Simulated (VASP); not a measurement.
A run of VASP 6.6.1 is set up as follows.

Contents of INCAR:

```
SYSTEM = N
  ALGO = Normal
  EDIFF = 1E-6
  ENCUT = 520
  GGA = PE
  ISIF = 2
  ISMEAR = -1
  LASPH = .True.
  LCHARG = .False.
  LREAL = .False.
  LWAVE = .False.
  NBANDS = 8
  NELM = 80
  PREC = Accurate
  SIGMA = 0.05
```

KPOINTS

```
k-points
0
Gamma
  20 20 20
  0 0 0
```

POSCAR

```
N
1.0
    0.0000000000      1.5473632513      1.5473632513
    1.5473632513      0.0000000000      1.5473632513
    1.5473632513      1.5473632513      0.0000000000
N
1
Direct
    0.0000000000      0.0000000000      0.0000000000
```

Potentials or basis: VASP PAW PBE potentials, release 64 (N).

Command:

```sh
$ cat potpaw_PBE.64/N/POTCAR > POTCAR
$ mpirun -np 1 vasp_std > vasp.out
```

Problem. Estimate the pressure.

Solution. 4.5 GPa.

Timing: the PBE single point behind this needed 4.7 s of wall time on one MPI rank of Intel Xeon Platinum 8488C (Sapphire Rapids). The host was shared with other jobs.
